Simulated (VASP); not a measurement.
Set up this calculation in VASP 6.6.1, as the native input.

```
Task                   : single point
Functional             : PBE
Potentials or basis    : VASP PAW PBE potentials, release 64 (Ca_sv)
Cutoff                 : 520 eV
k mesh                 : 13 × 13 × 13
Occupations            : fermi-dirac, width 0.05 eV
Spin                   : no spin polarisation
Dipole correction      : no
Further INCAR settings : ALGO = Normal; EDIFF = 1e-07; NBANDS = 11
```

The structure of Ca lies in POSCAR:

```
Ca
1.0
    3.4905708024      0.0000000000      0.0000000000
    0.0000000000      3.4905708024      0.0000000000
    0.0000000000      0.0000000000      3.4905708024
Ca
1
Direct
    0.0000000000      0.0000000000      0.0000000000
```

This isn't the form of Ca at room conditions, which is fcc.

One way to write it, as run:

INCAR

```
  PREC = Accurate
  ENCUT = 520
  EDIFF = 1E-7
  ISMEAR = -1
  SIGMA = 0.05
  LREAL = F
  LASPH = T
  NELM = 100
  ALGO = Normal
  ISIF = 2
  LWAVE = F
  LCHARG = F
  GGA = PE
  NBANDS = 11
```

KPOINTS

```
regular mesh
0
Gamma
  13 13 13
```

Potentials or basis: VASP PAW PBE potentials, release 64 (Ca_sv).

The run is started by

```bash
$ cat potpaw_PBE.64/Ca_sv/POTCAR > POTCAR
$ mpirun -np 1 vasp_std > vasp.out
```

It gave:

| Item | Value |
| --- | --- |
| Pressure | 0.3 GPa |
| Band gap on the k mesh | zero (bands 5 and 6 overlap by 0.96 eV) |

Run time: 38 s on 1 thread of Intel(R) Xeon(R) Platinum 8259CL CPU @ 2.50GHz (Skylake/Cascade Lake), with other jobs on the host, peak memory 0.17 GiB.
